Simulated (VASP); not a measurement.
Write the native input for VASP 6.6.1 that does the following.

* Task: electric field gradients
* Functional: PBE
* Potentials or basis: VASP PAW PBE potentials, release 64 (Si, O)
* Cutoff: 520 eV
* k mesh: 5 × 5 × 4
* Occupations: fermi-dirac, width 0.05 eV
* Spin: no spin polarisation
* Dipole correction: no
* Further INCAR settings: ALGO = Normal; EDIFF = 1e-08; NBANDS = 34

The structure of SiO2 lies in POSCAR:

```
SiO2
1.0
    4.9158000000      0.0000000000      0.0000000000
   -2.4579000000      4.2572076799      0.0000000000
    0.0000000000      0.0000000000      5.4091000000
Si O
3 6
Direct
    0.5337779807      0.0000000000      0.3333333333
    0.0000000000      0.5337779807      0.6666666667
    0.4662220193      0.4662220193      0.0000000000
    0.1360610292      0.4096167292      0.8869526613
    0.5903832708      0.7264443000      0.2202859946
    0.2735557000      0.8639389708      0.5536193280
    0.4096167292      0.1360610292      0.1130473387
    0.7264443000      0.5903832708      0.7797140054
    0.8639389708      0.2735557000      0.4463806720
```

These files were run (other wordings do the same):

INCAR

```
SYSTEM = SiO2
ALGO = Normal ; EDIFF = 1E-8
ENCUT = 520 ; GGA = PE
GGA_COMPAT = .FALSE. ; ISIF = 2
ISMEAR = -1 ; LASPH = .TRUE.
LCHARG = .FALSE. ; LEFG = .TRUE.
LREAL = .FALSE. ; LWAVE = .FALSE.
NBANDS = 34 ; NELM = 120
PREC = Accurate ; SIGMA = 0.05
```

KPOINTS

```
k-points
0
G
  5 5 4
  0 0 0
```

Potentials or basis: VASP PAW PBE potentials, release 64 (Si, O).

Launch:

```bash
$ cat potpaw_PBE.64/Si/POTCAR potpaw_PBE.64/O/POTCAR > POTCAR
$ mpirun -np 1 vasp_std > vasp.out
```

Results of the run:

- Pressure: 2.5 GPa
- Largest force: 0.025 eV/Å
- Band gap on the k mesh: 5.86 eV (least direct gap 6.13 eV)
- Largest electric field gradient by atom: Si +6.5; O +89.5 V/Å²

Caveat: without QUAD_EFG the Cq values of the log hold for a quadrupole moment of 1 mb, not for the nuclei.

It took 2.1 min on 1 thread of Intel Xeon 8481C (shared host), peak memory 0.24 GiB.
